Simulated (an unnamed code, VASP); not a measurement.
## Two plane-wave programs on TiAl3F

```
Ti Al F
1.0
     5.14142    0.00000    0.00000
     0.00000    5.14142    0.00000
     0.00000    0.00000    5.14142
Ti Al F
1 3 1
Direct
  0.50000 0.50000 0.50000
  0.00000 0.50000 0.50000
  0.50000 0.00000 0.50000
  0.50000 0.50000 0.00000
  0.00000 0.00000 0.00000
```

Alike in both runs: functional PBE; k mesh 4 × 4 × 4; occupations gaussian, width 0.1 eV; collinear spin.

The unnamed code relaxed the structure, and its values are those at the end. VASP's run is a single point on that final structure, the one shown.

|  | VASP | unnamed code |
| --- | --- | --- |
| version | VASP 6.6.1 | unnamed code |
| potentials or method | VASP PAW PBE potentials, release 64 (Ti_sv, Al, F) | scalar-relativistic, plane waves, PAW |
| plane-wave cutoff (eV) | 520 | 420 |
| valence electrons in the cell | 28 | 28 |

VASP gave:

| Item | Value |
| --- | --- |
| gap on the k mesh at the Fermi level (eV) | none |
| pressure (GPa) | 0.2 |
| net moment per atom (μB) | 0.86 |
| size of the moment on the site where the two differ most (μB) | 1.74 |

Q: Which values does the unnamed code return?

A: gap on the k mesh at the Fermi level (eV): none; pressure (GPa): 0.3; net moment per atom (μB): 0.86; size of the moment on the site where the two differ most (μB): 1.60.

Site moments also hang on the region over which each program counts them. A gap of «none» marks a metal or a gap that the smearing closes.

Run times:

- unnamed code: 44 s of wall time on 1 thread of an Intel Xeon Platinum 8259CL (Skylake/Cascade Lake), started by `dft run input.yaml --threads 1 --pin off --max-ram 2560MiB --backend cpu --events-out ev --progress --plain --runs-dir out`.

Each time is that of a single run on a host shared with other jobs, which can slow it. The unnamed code's time covers its whole relaxation, of 10 steps. The unnamed code was a development build.
